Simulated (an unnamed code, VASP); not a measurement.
**Two plane-wave programs on Au3C**

The input INCAR:

```
SYSTEM = Au3C
ALGO = Normal
DIPOL = 0.5 0.5 0.348
EDIFF = 1E-6
ENCUT = 520
GGA = PE
IDIPOL = 3
ISIF = 2
ISMEAR = 0
LASPH = .True.
LCHARG = .False.
LDIPOL = .True.
LREAL = .False.
LWAVE = .False.
NBANDS = 26
NELM = 60
PREC = Accurate
SIGMA = 0.1
```

The input KPOINTS:

```
k-points
0
Gamma
  9 9 1
  0 0 0
```

File POSCAR:

```
Au3C
1.0
    2.9402049748      0.0000000000      0.0000000000
   -1.4701024874      2.5462922005      0.0000000000
    0.0000000000      0.0000000000     21.8974947720
Au C
3 1
Direct
    0.6666666667      0.3333333333      0.1826692981
    0.3333333333      0.6666666667      0.2945190844
    0.0000000000      0.0000000000      0.4063247812
    0.6666666667     -0.6666666667      0.5099896079
```

Input for the unnamed code:

```yaml
crystal:
  lattice:
    - [2.9402049748, 0.0, 0.0]
    - [-1.4701024874, 2.5462922005, 0.0]
    - [0.0, 0.0, 21.897494772]
  atoms:
    - { symbol: Au, position: [0.6666666667, 0.3333333333, 0.1826692981] }
    - { symbol: Au, position: [0.3333333333, 0.6666666667, 0.2945190844] }
    - { symbol: Au, position: [0.0, 0.0, 0.4063247812] }
    - { symbol: C, position: [0.6666666667, -0.6666666667, 0.5099896079] }
basis:
  ecutwfc: 420
kpoints:
  mp_grid: { grid: [9, 9, 1] }
hamiltonian:
  xc: pbe
scf:
  occupations: { method: gaussian, width: 0.1 }
output:
  forces: true
  eigenvalues: true
efield:
  axis: 3
  dipole_correction: true
  ramp_width: 0.04
```

Alike in both runs: task single point; functional PBE; k mesh 9 × 9 × 1; occupations gaussian, width 0.1 eV; no spin polarisation.

|  | VASP | unnamed code |
| --- | --- | --- |
| version | VASP 6.6.1 | unnamed code |
| potentials or method | VASP PAW PBE potentials, release 64 (Au, C) | scalar-relativistic, plane waves, PAW |
| plane-wave cutoff (eV) | 520 | 420 |
| valence electrons in the cell | 37 | 61 |

The unnamed code gave:

| Quantity | Value |
| --- | --- |
| gap on the k mesh at the Fermi level (eV) | none |
| rms of the force components (eV/Å) | 0.539 |

Problem. Estimate VASP's values.

Solution. gap on the k mesh at the Fermi level (eV): none; rms of the force components (eV/Å): 0.536.

Atom by atom the forces differ by 0.003 eV/Å (rms over components). A gap of «none» marks a metal or a gap that the smearing closes. With one functional, cell and mesh, what is left measures potentials, basis and numerics. VASP's potentials hold 37 valence electrons a cell and the unnamed code's 61, so a difference there can come from the potentials and not from the codes.

Spin-orbit coupling is off throughout.

Cost of the runs:

|  | unnamed code | VASP |
| --- | --- | --- |
| wall time | 4.1 s | not given |
| run on | 1 thread | 1 core |
| processor | Intel Xeon Platinum 8488C (Sapphire Rapids) | Intel Xeon Platinum 8259CL (Skylake/Cascade Lake) |
| launch command | `dft run input.yaml --threads 1 --pin off --max-ram 3072MiB --backend cpu --events-out ev --progress --plain --runs-dir out` | `mpirun -np 1 vasp_std > vasp.out` |

Each run was timed once on a host shared with other jobs, which can slow it. A run may also have computed things that aren't shown. The unnamed code was a development build.
